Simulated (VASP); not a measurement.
A run of VASP 6.6.1:

The input INCAR:

```
PREC = Accurate ; ENCUT = 600
EDIFF = 1E-6 ; ISMEAR = 0
SIGMA = 0.1 ; LREAL = F
LASPH = T ; NELM = 60
ALGO = Fast ; ISIF = 3
LWAVE = F ; LCHARG = F
GGA = PE ; IBRION = 2
NSW = 100 ; EDIFFG = -0.01
```

Contents of KPOINTS:

```
Automatic mesh
0
Gamma
  8 8 8
```

Contents of POSCAR:

```
Mg3AsPb
1.0
    5.0637416909      0.0000000000      0.0000000000
    0.0000000000      5.0637416909      0.0000000000
    0.0000000000      0.0000000000      5.0637416909
Mg As Pb
3 1 1
Direct
    0.5000000000      0.0000000000      0.0000000000
    0.0000000000      0.5000000000      0.0000000000
    0.0000000000      0.0000000000      0.5000000000
    0.0000000000      0.0000000000      0.0000000000
    0.5000000000      0.5000000000      0.5000000000
```

Potentials or basis: VASP PAW PBE potentials, release 64 (Mg, As, Pb_d).

The run is started by

```bash
$ cat potpaw_PBE.64/Mg/POTCAR potpaw_PBE.64/As/POTCAR potpaw_PBE.64/Pb_d/POTCAR > POTCAR
$ mpirun -np 1 vasp_std > vasp.out
```

Hardware: 1 thread of Intel(R) Xeon(R) Platinum 8488C (Sapphire Rapids), on a shared host.

**Question.** Estimate the wall time of this run.

**Answer.** It took 92 s on 1 thread of Intel(R) Xeon(R) Platinum 8488C (Sapphire Rapids) (shared host), peak memory 0.32 GiB. Counts: scf iterations 22, k points 35, ion steps 2.
